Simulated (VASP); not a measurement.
A run of VASP 6.6.1 is set up as follows.

INCAR

```
PREC = Accurate ; ENCUT = 400
EDIFF = 1E-6 ; ISMEAR = -1
SIGMA = 0.05 ; LREAL = False
LASPH = True ; NELM = 120
ALGO = Normal ; ISIF = 2
LWAVE = False ; LCHARG = False
GGA = PS ; NBANDS = 124
GGA_COMPAT = False ; NELMDL = -8
```

File KPOINTS:

```
Automatic mesh
0
Gamma
  1 1 1
```

Contents of POSCAR:

```
H2Pt9Se18S
1.0
   11.2500000000      0.0000000000      0.0000000000
   -5.6250000000      9.7427860000      0.0000000000
    0.0000000000      0.0000000000     13.9000000000
Pt Se S H
9 18 1 2
Direct
    0.0195650985      0.0211746414      0.1573165468
   -0.0067896340      0.3385273986      0.1732086331
    0.0050922926      0.6681045853      0.1915467626
    0.3384239623     -0.0017654088      0.1624460432
    0.3526756046      0.3365156537      0.1582805755
    0.3312528110      0.6565678441      0.1504388489
    0.6587765226     -0.0144825104      0.1545683453
    0.6652394656      0.3266211533      0.1897482014
    0.6800265357      0.6816530713      0.1689064748
    0.2445196720      0.1377326773      0.2414388489
    0.1159897728      0.2394284345      0.0698561151
    0.2185380278      0.4424093889      0.2480215827
    0.1151756142      0.5550978950      0.0721942446
    0.2373192184      0.7658384368      0.2543237410
    0.1216198309      0.8880929952      0.0831223022
    0.5446822001      0.0983599558      0.2602949640
    0.4810024680      0.2395516026      0.0767338129
    0.5433505942      0.4394122995      0.2694316547
    0.4718993781      0.5588032006      0.0682589928
    0.5499157559      0.7786581785      0.2435467626
    0.4332944803      0.8764022940      0.0667338129
    0.8781703626      0.1037896142      0.2551079137
    0.7726567392      0.2162112562      0.0952805755
    0.8818044159      0.4508977206      0.2847697842
    0.8017817123      0.5725056467      0.0953381295
    0.9036745641      0.8234913504      0.2756402878
    0.8037621907      0.8829199369      0.0599280576
    0.4020725895      0.8699051791      0.4950287770
    0.5216130275      0.9907638329      0.5253021583
    0.4101297062      0.8191394125      0.5826906475
```

Potentials or basis: VASP PAW PBE potentials, release 64 (Pt, Se, S, H).

The run is started by

```bash
$ cat potpaw_PBE.64/Pt/POTCAR potpaw_PBE.64/Se/POTCAR potpaw_PBE.64/S/POTCAR potpaw_PBE.64/H/POTCAR > POTCAR
$ mpirun -np 1 vasp_gam > vasp.out
```

(1) Predict the largest force.

Results:

(1) 3.389 eV/Å.

Caveat: the k points lie up to 0.64 Å⁻¹ apart; the PAW data sets were made with another functional, which shifts forces and pressure a little.

Cost: the PBEsol single point behind this (30 atoms in its input) took 4.2 min of wall time on one MPI rank of AMD EPYC 9R45 (Zen 5). The host was shared with other jobs.
